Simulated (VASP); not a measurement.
# MgS (Fm-3m) in VASP: a series of runs, part 2 of 2

VASP 6.6.1. Earlier steps stand in the parts before.

## 3. Single point, r2SCAN (16.55 Å³/atom)

This run uses another cell than the first one, of 16.55 Å³/atom.

The input, POSCAR:

```
MgS
1.0
    0.0000000000      2.5484106396      2.5484106396
    2.5484106396      0.0000000000      2.5484106396
    2.5484106396      2.5484106396      0.0000000000
Mg S
1 1
Direct
    0.0000000000      0.0000000000      0.0000000000
    0.5000000000      0.5000000000      0.5000000000
```

The input, INCAR.step1:

```
PREC = Accurate ; ENCUT = 660
ISMEAR = 0 ; SIGMA = 0.01
LREAL = F ; LASPH = T
NELM = 120 ; NBANDS = 11
GGA = PE ; ALGO = Normal
EDIFF = 1E-5 ; LWAVE = T
LCHARG = F ; GGA_COMPAT = F
```

The input, INCAR.step2:

```
PREC = Accurate ; ENCUT = 660
EDIFF = 1E-6 ; ISMEAR = 0
SIGMA = 0.01 ; LREAL = F
LASPH = T ; NELM = 120
ALGO = Normal ; ISIF = 2
LWAVE = F ; LCHARG = F
METAGGA = R2SCAN ; LMIXTAU = T
NBANDS = 11 ; ISTART = 1
GGA_COMPAT = F
```

The input, KPOINTS:

```
Automatic mesh
0
Gamma
  8 8 8
```

Potentials or basis: VASP PAW PBE potentials, release 64 (Mg, S).

On the command line:

```console
cat potpaw_PBE.64/Mg/POTCAR potpaw_PBE.64/S/POTCAR > POTCAR
cp INCAR.step1 INCAR
mpirun -np 1 vasp_std > vasp.out
cp INCAR.step2 INCAR
mpirun -np 1 vasp_std > vasp.out
```

OUTCAR:

```text
PREC = Accurate
   ENCUT = 660
   EDIFF = 1E-6
   ISMEAR = 0
   LREAL = F
   LASPH = T
   NELM = 120
   ISIF = 2
   METAGGA = R2SCAN
   ISTART = 1

 ion  position               nearest neighbor table
   1  0.000  0.000  0.000-   2 2.55   2 2.55   2 2.55   2 2.55   2 2.55   2 2.55
   2  0.500  0.500  0.500-   1 2.55   1 2.55   1 2.55   1 2.55   1 2.55   1 2.55

  LATTYP: Found a face centered cubic cell.
 ALAT       =     5.0968212792

  Lattice vectors:

 A1 = (   0.0000000000,   2.5484106396,   2.5484106396)
 A2 = (   2.5484106396,   0.0000000000,   2.5484106396)
 A3 = (   2.5484106396,   2.5484106396,   0.0000000000)

Analysis of symmetry for initial positions (statically):
=====================================================================
 Subroutine PRICEL returns:
 Original cell was already a primitive cell.

 Routine SETGRP: Setting up the symmetry group for a
 face centered cubic supercell.

 Subroutine GETGRP returns: Found 48 space group operations
 (whereof 48 operations were pure point group operations)
 out of a pool of 48 trial point group operations.

The static configuration has the point symmetry O_h .

Analysis of symmetry for dynamics (positions and initial velocities):
=====================================================================
 Subroutine PRICEL returns:
 Original cell was already a primitive cell.

 Routine SETGRP: Setting up the symmetry group for a
 face centered cubic supercell.

 Subroutine GETGRP returns: Found 48 space group operations
 (whereof 48 operations were pure point group operations)
 out of a pool of 48 trial point group operations.

The dynamic configuration has the point symmetry O_h .

 Subroutine INISYM returns: Found 48 space group operations
 (whereof 48 operations are pure point group operations),
 and found     1 'primitive' translations

----------------------------------------------------------------------------------------

                                     Primitive cell

  volume of cell :      33.1008

  direct lattice vectors                    reciprocal lattice vectors
     0.000000000  2.548410640  2.548410640    -0.196200719  0.196200719  0.196200719
     2.548410640  0.000000000  2.548410640     0.196200719 -0.196200719  0.196200719
     2.548410640  2.548410640  0.000000000     0.196200719  0.196200719 -0.196200719

  length of vectors
     3.603996889  3.603996889  3.603996889     0.339829614  0.339829614  0.339829614

  position of ions in fractional coordinates (direct lattice)
     0.000000000  0.000000000  0.000000000
     0.500000000  0.500000000  0.500000000

  ion indices of the primitive-cell ions
   primitive index   ion index
                 1           1
                 2           2

----------------------------------------------------------------------------------------

 KPOINTS: Automatic mesh

Automatic generation of k-mesh.
 Grid dimensions read from file:
 generate k-points for:    8    8    8

 Generating k-lattice:

  Cartesian coordinates                     Fractional coordinates (reciprocal lattice)
    -0.024525090  0.024525090  0.024525090     0.125000000  0.000000000  0.000000000
     0.024525090 -0.024525090  0.024525090     0.000000000  0.125000000  0.000000000
     0.024525090  0.024525090 -0.024525090     0.000000000  0.000000000  0.125000000

  Length of vectors
     0.042478702  0.042478702  0.042478702

  Shift w.r.t. Gamma in fractional coordinates (k-lattice)
     0.000000000  0.000000000  0.000000000

 Subroutine IBZKPT returns following result:
 ===========================================

 Found     29 irreducible k-points:

 Following reciprocal coordinates:
            Coordinates               Weight
  0.000000  0.000000  0.000000      1.000000
  0.125000  0.000000  0.000000      8.000000
  0.250000  0.000000  0.000000      8.000000
  0.375000  0.000000  0.000000      8.000000
  0.500000  0.000000  0.000000      4.000000
  0.125000  0.125000  0.000000      6.000000
[... 16 lines left out ...]
  0.500000  0.250000  0.125000     48.000000
 -0.375000  0.250000  0.125000     24.000000
 [... further k-points ...]
   k-points           NKPTS =     29   k-points in BZ     NKDIM =     29   number of bands    NBANDS=     11
   number of dos      NEDOS =    301   number of ions     NIONS =      2
   total plane-waves  NPLWV =  27000
   dimension x,y,z NGX =    30 NGY =   30 NGZ =   30
   dimension x,y,z NGXF=    60 NGYF=   60 NGZF=   60
   ions per type =               1   1
   NGX,Y,Z   is equivalent  to a cutoff of  13.84, 13.84, 13.84 a.u.
   NGXF,Y,Z  is equivalent  to a cutoff of  27.68, 27.68, 27.68 a.u.
 SYSTEM =  unknown system
   PREC   = accura    normal or accurate (medium, high low for compatibility)
   ISTART =      1    job   : 0-new  1-cont  2-samecut
   ICHARG =      0    charge: 1-file 2-atom 10-const
   ISPIN  =      1    spin polarized calculation?
   LNONCOLLINEAR =      F non collinear calculations
   LSORBIT =      F    spin-orbit coupling
   LASPH  =      T    aspherical Exc in radial PAW
   ENCUT  =  660.0 eV  48.51 Ry    6.96 a.u.   7.55  7.55  7.55*2*pi/ulx,y,z
   NELM   =    120;   NELMIN=  2; NELMDL=  0     # of ELM steps
   EDIFF  = 0.1E-05   stopping-criterion for ELM
   LREAL  =      F    real-space projection
[... 7 lines left out ...]
   TEBEG  =    0.0;   TEEND  =   0.0 temperature during run
   PSTRESS=    0.0 pullay stress
   NELECT =       8.0000    total number of electrons
   NUPDOWN=      -1.0000    fix difference up-down
   EMIN   =  10.00;   EMAX   =-10.00  energy-range for DOS
   EFERMI =   0.00;   METHOD = LEGACY
   ISMEAR =     0;   SIGMA  =   0.01  broadening in eV -4-tet -1-fermi 0-gaus
   EFERMI_NEDOS =   21; number of points for ismear=-14 and -15
   IALGO  =     38    algorithm
   IMIX   =      4    mixing-type and parameters
     AMIX     =   0.40;   BMIX     =  1.00
     AMIX_MAG =   1.60;   BMIX_MAG =  1.00
  volume/ion in A,a.u.               =      16.55       111.69
  Fermi-wavevector in a.u.,A,eV,Ry     =   1.019746  1.927041 14.148457  1.039882
  Thomas-Fermi vector in A             =   2.153277
   LORBIT       =      0    0 simple, 1 ext, 2 COOP (PROOUT), +10 PAW based schemes
   METAGGA = R2SCAN    functional components
   LHFCALC =     F    Hartree Fock is set to
   AEXX    =    0.0000 exact exchange contribution
   IVDW    =     0    specifies the selected vdW correction
   LEPSILON=     F    determine dielectric tensor
   LRPA    =     F    only Hartree local field effects (RPA)
 non-spin polarized calculation
 Gauss-broadening in eV      SIGMA  =   0.01
  energy-cutoff  :      660.00
  volume of cell :       33.10
 maximum number of plane-waves:      1288
   NGX = 15   NGY = 15   NGZ = 15

 number of electron       8.0000001 magnetization

 Free energy of the ion-electron system (eV)
  ---------------------------------------------------
  ext. energy  EPLUGINS =         0.00000000
  ---------------------------------------------------
  free energy    TOTEN  =       -15.48233739 eV

  energy without entropy =      -15.48233739  energy(sigma->0) =      -15.48233739

 E-fermi :   4.1921     XC(G=0): -10.3683

 val. band max:        4.0644009342   @ k =   0.0000   0.0000   0.0000
 cond. band min:       7.6293040212   @ k =   0.5000   0.5000   0.0000
 fundamental gap:      3.5649030870
 Fermi energy:         4.1921448996

 k-point     1 :       0.0000    0.0000    0.0000
  band No.  band energies     occupation
      1      -9.4979      2.00000
      2       4.0644      2.00000
      3       4.0644      2.00000
      4       4.0644      2.00000
      5       9.2222      0.00000
      6      12.5429      0.00000
      7      12.5429      0.00000
      8      12.5429      0.00000
      9      15.0715      0.00000
     10      15.0715      0.00000
     11      17.7766      0.00000
[... 309 lines left out ...]
 k-point    24 :      -0.3750    0.2500    0.1250
  band No.  band energies     occupation
      1      -7.7696      2.00000
      2      -0.6047      2.00000
      3       1.7035      2.00000
      4       2.7704      2.00000
      5      10.4242      0.00000
      6      10.9666      0.00000
      7      13.3628      0.00000
      8      14.5914      0.00000
      9      17.4645      0.00000
     10      19.0515      0.00000
     11      20.9448      0.00000

 [... further k-points ...]

------------------------ aborting loop because EDIFF is reached ----------------------------------------

  FORCE on cell =-STRESS in cart. coord.  units (eV):
  Direction    XX          YY          ZZ          XY          YZ          ZX
  --------------------------------------------------------------------------------------
  -------------------------------------------------------------------------------------
  Total        1.0556101      1.0556101      1.0556101      0.0000000      0.0000000      0.0000000
  in kB       51.0947055     51.0947055     51.0947055      0.0000000      0.0000000      0.0000000
  external PRESSURE =      51.0947055 kB  Pullay stress =       0.0000000 kB

 VOLUME and BASIS-vectors are now :
 -----------------------------------------------------------------------------
  energy-cutoff  :      660.00
  volume of cell :       33.10
      direct lattice vectors                 reciprocal lattice vectors
     0.000000000  2.548410640  2.548410640    -0.196200719  0.196200719  0.196200719
     2.548410640  0.000000000  2.548410640     0.196200719 -0.196200719  0.196200719
     2.548410640  2.548410640  0.000000000     0.196200719  0.196200719 -0.196200719

 POSITION                                       TOTAL-FORCE (eV/Angst)
 -----------------------------------------------------------------------------------
      0.00000      0.00000      0.00000        -0.000000     -0.000000     -0.000000
      2.54841      2.54841      2.54841         0.000000      0.000000      0.000000
 -----------------------------------------------------------------------------------
    total drift:                               -0.000000     -0.000000      0.000000

  FREE ENERGIE OF THE ION-ELECTRON SYSTEM (eV)
  ---------------------------------------------------
  free  energy   TOTEN  =       -15.4823373865 eV

  energy  without entropy=      -15.4823373865  energy(sigma->0) =      -15.48233739
```

Run time: 77 s. Hardware: 1 thread of Intel Xeon 8481C, shared host; peak memory 0.18 GiB.

What came out:

```
Free energy            : -15.4823 eV
Pressure               : 5.1 GPa
Band gap on the k mesh : 3.56 eV (least direct gap 5.16 eV)
```

Caveat: the cell stands under pressure; the PAW data sets were made with another functional, which shifts forces and pressure a little. r2SCAN opens gaps a little over a GGA but as a rule still falls short of measured ones.
